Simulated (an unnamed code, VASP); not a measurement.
## Ti in VASP and in the unnamed code

```
CELL_PARAMETERS angstrom
2.86574 0.00000 0.00000
-1.43287 2.48181 0.00000
0.00000 0.00000 4.52773
ATOMIC_POSITIONS crystal
Ti 0.33333 0.66667 0.25000
Ti 0.66667 0.33333 0.75000
```

Alike in both runs: functional LDA; k mesh 15 × 15 × 8; occupations gaussian, width 0.1 eV; no spin polarisation.

The unnamed code relaxed the structure, and its values are those at the end. VASP's run is a single point on that final structure, the one shown.

```csv
,VASP,unnamed code
version,VASP 6.6.1,unnamed code
potentials or method,"VASP PAW LDA potentials, release 64 (Ti_sv)","scalar-relativistic, plane waves, PAW"
plane-wave cutoff (eV),520,420
valence electrons in the cell,24,24
```

```csv
,VASP,unnamed code,unnamed code less VASP
gap on the k mesh at the Fermi level (eV),none,none,-
pressure (GPa),-0.2,0.0,+0.21
```

The unnamed code warns that its potentials were made for another functional, while VASP's fit it. LDA's correlation is that of Perdew and Zunger in VASP and of Perdew and Wang (1992) in the unnamed code. A gap of «none» marks a metal or a gap that the smearing closes.

Cost of the runs:

- unnamed code: 1.7 s of wall time on 4 threads of an AMD EPYC 9R45 (Zen 5), started by `dft run input.yaml --threads 4 --pin off --max-ram 10240MiB --backend cpu --events-out ev --progress --plain --runs-dir out`.

Each run was timed once on a host shared with other jobs, which can slow it. The unnamed code's time covers its whole relaxation, of 4 steps. The unnamed code was a development build.
